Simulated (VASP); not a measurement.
# InP (F-43m) in VASP: single point with PBE+D3(BJ)

Aim: the single point of InP with PBE+D3(BJ).

All numbers are computed with VASP 6.6.1; they aren't measurements. Logs are shortened: lines on timing, memory, paths and dates and some standing lists are left out, and cuts for length are marked.

## Step 1: The cell of the first run

The structure is cubic, space group F-43m (No. 216). Conventional cell: a = 5.894 Å, b = 5.894 Å, c = 5.894 Å, α = 90.00°, β = 90.00°, γ = 90.00°. Within 3.4 Å of In (site symmetry -43m) lie 4 P at 2.55 Å. Within 3.4 Å of P (site symmetry -43m) lie 4 In at 2.55 Å.

## Step 2: Single point, PBE+D3(BJ)

Input file INCAR:

```
SYSTEM = InP
  ALGO = Normal
  EDIFF = 1E-6
  ENCUT = 500
  GGA = PE
  GGA_COMPAT = .FALSE.
  ISIF = 2
  ISMEAR = 0
  IVDW = 12
  LASPH = .TRUE.
  LCHARG = .TRUE.
  LELF = .TRUE.
  LREAL = .FALSE.
  LVHAR = .TRUE.
  LWAVE = .FALSE.
  NBANDS = 16
  NELM = 120
  PREC = Accurate
  SIGMA = 0.02
```

Input file KPOINTS:

```
k-points
0
G
  8 8 8
  0 0 0
```

Input file POSCAR:

```
InP
1.0
    0.0000000000      2.9471873851      2.9471873851
    2.9471873851      0.0000000000      2.9471873851
    2.9471873851      2.9471873851      0.0000000000
In P
1 1
Direct
    0.0000000000      0.0000000000      0.0000000000
    0.2500000000      0.2500000000      0.2500000000
```

Potentials or basis: VASP PAW PBE potentials, release 64 (In_d, P).

The run is started by

```
$ cat potpaw_PBE.64/In_d/POTCAR potpaw_PBE.64/P/POTCAR > POTCAR
$ mpirun -np 1 vasp_std > vasp.out
```

OUTCAR:

```text
SYSTEM = InP
   EDIFF = 1E-6
   ENCUT = 500
   GGA = PE
   ISIF = 2
   ISMEAR = 0
   IVDW = 12
   LASPH = .TRUE.
   LREAL = .FALSE.
   NELM = 120
   PREC = Accurate
 IVDW          = 12

 ion  position               nearest neighbor table
   1  0.000  0.000  0.000-   2 2.55   2 2.55   2 2.55   2 2.55
   2  0.250  0.250  0.250-   1 2.55   1 2.55   1 2.55   1 2.55

  LATTYP: Found a face centered cubic cell.
 ALAT       =     5.8943747702

  Lattice vectors:

 A1 = (   0.0000000000,   2.9471873851,   2.9471873851)
 A2 = (   2.9471873851,   0.0000000000,   2.9471873851)
 A3 = (   2.9471873851,   2.9471873851,   0.0000000000)

Analysis of symmetry for initial positions (statically):
=====================================================================
 Subroutine PRICEL returns:
 Original cell was already a primitive cell.

 Routine SETGRP: Setting up the symmetry group for a
 face centered cubic supercell.

 Subroutine GETGRP returns: Found 24 space group operations
 (whereof 24 operations were pure point group operations)
 out of a pool of 48 trial point group operations.

The static configuration has the point symmetry T_d .

Analysis of symmetry for dynamics (positions and initial velocities):
=====================================================================
 Subroutine PRICEL returns:
 Original cell was already a primitive cell.

 Routine SETGRP: Setting up the symmetry group for a
 face centered cubic supercell.

 Subroutine GETGRP returns: Found 24 space group operations
 (whereof 24 operations were pure point group operations)
 out of a pool of 48 trial point group operations.

The dynamic configuration has the point symmetry T_d .

 Subroutine INISYM returns: Found 24 space group operations
 (whereof 24 operations are pure point group operations),
 and found     1 'primitive' translations

----------------------------------------------------------------------------------------

                                     Primitive cell

  volume of cell :      51.1980

  direct lattice vectors                    reciprocal lattice vectors
     0.000000000  2.947187385  2.947187385    -0.169653278  0.169653278  0.169653278
     2.947187385  0.000000000  2.947187385     0.169653278 -0.169653278  0.169653278
     2.947187385  2.947187385  0.000000000     0.169653278  0.169653278 -0.169653278

  length of vectors
     4.167952371  4.167952371  4.167952371     0.293848097  0.293848097  0.293848097

  position of ions in fractional coordinates (direct lattice)
     0.000000000  0.000000000  0.000000000
     0.250000000  0.250000000  0.250000000

  ion indices of the primitive-cell ions
   primitive index   ion index
                 1           1
                 2           2

----------------------------------------------------------------------------------------

 KPOINTS: k-points

Automatic generation of k-mesh.
 Grid dimensions read from file:
 generate k-points for:    8    8    8

 Generating k-lattice:

  Cartesian coordinates                     Fractional coordinates (reciprocal lattice)
    -0.021206660  0.021206660  0.021206660     0.125000000  0.000000000  0.000000000
     0.021206660 -0.021206660  0.021206660     0.000000000  0.125000000  0.000000000
     0.021206660  0.021206660 -0.021206660     0.000000000  0.000000000  0.125000000

  Length of vectors
     0.036731012  0.036731012  0.036731012

  Shift w.r.t. Gamma in fractional coordinates (k-lattice)
     0.000000000  0.000000000  0.000000000

 Subroutine IBZKPT returns following result:
 ===========================================

 Found     29 irreducible k-points:

 Following reciprocal coordinates:
            Coordinates               Weight
  0.000000  0.000000  0.000000      1.000000
  0.125000  0.000000  0.000000      8.000000
  0.250000  0.000000  0.000000      8.000000
  0.375000  0.000000  0.000000      8.000000
  0.500000  0.000000  0.000000      4.000000
  0.125000  0.125000  0.000000      6.000000
[... 16 lines left out ...]
  0.500000  0.250000  0.125000     48.000000
 -0.375000  0.250000  0.125000     24.000000
 [... further k-points ...]
   k-points           NKPTS =     29   k-points in BZ     NKDIM =     29   number of bands    NBANDS=     16
   number of dos      NEDOS =    301   number of ions     NIONS =      2
   total plane-waves  NPLWV =  27000
   dimension x,y,z NGX =    30 NGY =   30 NGZ =   30
   dimension x,y,z NGXF=    60 NGYF=   60 NGZF=   60
   ions per type =               1   1
   NGX,Y,Z   is equivalent  to a cutoff of  11.97, 11.97, 11.97 a.u.
   NGXF,Y,Z  is equivalent  to a cutoff of  23.93, 23.93, 23.93 a.u.
 SYSTEM =  InP
   PREC   = accura    normal or accurate (medium, high low for compatibility)
   ISTART =      0    job   : 0-new  1-cont  2-samecut
   ICHARG =      2    charge: 1-file 2-atom 10-const
   ISPIN  =      1    spin polarized calculation?
   LNONCOLLINEAR =      F non collinear calculations
   LSORBIT =      F    spin-orbit coupling
   LASPH  =      T    aspherical Exc in radial PAW
   ENCUT  =  500.0 eV  36.75 Ry    6.06 a.u.   7.60  7.60  7.60*2*pi/ulx,y,z
   NELM   =    120;   NELMIN=  2; NELMDL= -5     # of ELM steps
   EDIFF  = 0.1E-05   stopping-criterion for ELM
   LREAL  =      F    real-space projection
   EDIFFG = 0.1E-04   stopping-criterion for IOM
   NSW    =      0    number of steps for IOM
   IBRION =     -1    ionic relax: 0-MD 1-quasi-New 2-CG
   NFREE  =      0    steps in history (QN), initial steepest desc. (CG)
   ISIF   =      2    stress and relaxation
   ISYM   =      2    0-nonsym 1-usesym 2-fastsym
   POTIM  = 0.5000    time-step for ionic-motion
   TEBEG  =    0.0;   TEEND  =   0.0 temperature during run
   PSTRESS=    0.0 pullay stress
   NELECT =      18.0000    total number of electrons
   NUPDOWN=      -1.0000    fix difference up-down
   EMIN   =  10.00;   EMAX   =-10.00  energy-range for DOS
   EFERMI =   0.00;   METHOD = LEGACY
   ISMEAR =     0;   SIGMA  =   0.02  broadening in eV -4-tet -1-fermi 0-gaus
   EFERMI_NEDOS =   21; number of points for ismear=-14 and -15
   IALGO  =     38    algorithm
   IMIX   =      4    mixing-type and parameters
     AMIX     =   0.40;   BMIX     =  1.00
     AMIX_MAG =   1.60;   BMIX_MAG =  1.00
  volume/ion in A,a.u.               =      25.60       172.75
  Fermi-wavevector in a.u.,A,eV,Ry     =   1.155441  2.183468 18.164387  1.335045
  Thomas-Fermi vector in A             =   2.292070
   LORBIT       =      0    0 simple, 1 ext, 2 COOP (PROOUT), +10 PAW based schemes
   GGA     = PE    functional components
   LHFCALC =     F    Hartree Fock is set to
   AEXX    =    0.0000 exact exchange contribution
   IVDW    =    12    specifies the selected vdW correction
   LEPSILON=     F    determine dielectric tensor
   LRPA    =     F    only Hartree local field effects (RPA)
 non-spin polarized calculation
 Gauss-broadening in eV      SIGMA  =   0.02
  energy-cutoff  :      500.00
  volume of cell :       51.20
 maximum number of plane-waves:      1316
   NGX = 15   NGY = 15   NGZ = 15

 number of electron      18.0000000 magnetization

 Free energy of the ion-electron system (eV)
  ---------------------------------------------------
  ext. energy  EPLUGINS =         0.00000000
  ---------------------------------------------------
  free energy    TOTEN  =        -8.39540065 eV

  energy without entropy =       -8.39540065  energy(sigma->0) =       -8.39540065

 E-fermi :   5.1536     XC(G=0):  -9.2077

 val. band max:        5.0041533089   @ k =   0.0000   0.0000   0.0000
 cond. band min:       5.6231738109   @ k =   0.0000   0.0000   0.0000
 fundamental gap:      0.6190205020
 Fermi energy:         5.1536256804

 k-point     1 :       0.0000    0.0000    0.0000
  band No.  band energies     occupation
      1      -9.1489      2.00000
      2      -9.1489      2.00000
      3      -9.1489      2.00000
      4      -9.0052      2.00000
      5      -9.0052      2.00000
      6      -6.3977      2.00000
[... 8 lines left out ...]
     15      14.4265      0.00000
     16      14.4265      0.00000

 k-point     2 :       0.1250    0.0000    0.0000
  band No.  band energies     occupation
      1      -9.1665      2.00000
      2      -9.1418      2.00000
      3      -9.1418      2.00000
      4      -9.0051      2.00000
      5      -9.0051      2.00000
      6      -6.2241      2.00000
[... 8 lines left out ...]
     15      13.7992      0.00000
     16      14.2816      0.00000

 k-point     3 :       0.2500    0.0000    0.0000
  band No.  band energies     occupation
      1      -9.2068      2.00000
      2      -9.1269      2.00000
      3      -9.1269      2.00000
      4      -9.0027      2.00000
      5      -9.0027      2.00000
      6      -5.7396      2.00000
[... 8 lines left out ...]
     15      13.5777      0.00000
     16      14.1085      0.00000

 k-point     4 :       0.3750    0.0000    0.0000
  band No.  band energies     occupation
      1      -9.2449      2.00000
      2      -9.1156      2.00000
      3      -9.1156      2.00000
      4      -8.9963      2.00000
      5      -8.9963      2.00000
      6      -5.0940      2.00000
[... 8 lines left out ...]
     15      14.4917      0.00000
     16      14.4917      0.00000
[... 324 lines left out ...]
 k-point    22 :       0.3750    0.2500    0.1250
  band No.  band energies     occupation
      1      -9.2429      2.00000
      2      -9.1086      2.00000
      3      -9.1026      2.00000
      4      -9.0194      2.00000
      5      -8.9909      2.00000
      6      -5.3371      2.00000
[... 8 lines left out ...]
     15      15.1480      0.00000
     16      16.5739      0.00000

 k-point    23 :       0.5000    0.2500    0.1250
  band No.  band energies     occupation
      1      -9.2654      2.00000
      2      -9.1035      2.00000
      3      -9.0889      2.00000
      4      -9.0157      2.00000
      5      -8.9905      2.00000
      6      -4.7469      2.00000
[... 8 lines left out ...]
     15      15.7819      0.00000
     16      16.3582      0.00000

 k-point    24 :      -0.3750    0.2500    0.1250
  band No.  band energies     occupation
      1      -9.2736      2.00000
      2      -9.1030      2.00000
      3      -9.0842      2.00000
      4      -9.0101      2.00000
      5      -8.9928      2.00000
      6      -4.4213      2.00000
[... 8 lines left out ...]
     15      15.6674      0.00000
     16      16.2696      0.00000

 [... further k-points ...]

------------------------ aborting loop because EDIFF is reached ----------------------------------------

 Edisp (eV)   -0.61559

 E8    (eV) :    -0.2736

  FORCE on cell =-STRESS in cart. coord.  units (eV):
  Direction    XX          YY          ZZ          XY          YZ          ZX
  --------------------------------------------------------------------------------------
  -------------------------------------------------------------------------------------
  Total      -0.02693    -0.02693    -0.02693     0.00000     0.00000    -0.00000
  in kB      -0.84276    -0.84276    -0.84276     0.00000     0.00000    -0.00000
  external pressure =       -0.84 kB  Pullay stress =        0.00 kB

 VOLUME and BASIS-vectors are now :
 -----------------------------------------------------------------------------
  energy-cutoff  :      500.00
  volume of cell :       51.20
      direct lattice vectors                 reciprocal lattice vectors
     0.000000000  2.947187385  2.947187385    -0.169653278  0.169653278  0.169653278
     2.947187385  0.000000000  2.947187385     0.169653278 -0.169653278  0.169653278
     2.947187385  2.947187385  0.000000000     0.169653278  0.169653278 -0.169653278

 POSITION                                       TOTAL-FORCE (eV/Angst)
 -----------------------------------------------------------------------------------
      0.00000      0.00000      0.00000        -0.000000     -0.000000     -0.000000
      1.47359      1.47359      1.47359         0.000000      0.000000      0.000000
 -----------------------------------------------------------------------------------
    total drift:                                0.000000      0.000000     -0.000000

  FREE ENERGIE OF THE ION-ELECTRON SYSTEM (eV)
  ---------------------------------------------------
  free  energy   TOTEN  =        -9.0109872604 eV

  energy  without entropy=       -9.0109872604  energy(sigma->0) =       -9.01098726
```

Run time: 32 s. Hardware: 1 thread of Intel Xeon (Emerald Rapids), shared host; peak memory 0.18 GiB.

What came out:

- Free energy: -9.0110 eV
- Pressure: -0.1 GPa
- Band gap on the k mesh: 0.62 eV
- Dispersion energy per atom: -0.308 eV

Caveat: semilocal functionals underestimate gaps, and a narrow one can read as zero; spin-orbit coupling is left out, which moves the levels of the heavy elements.
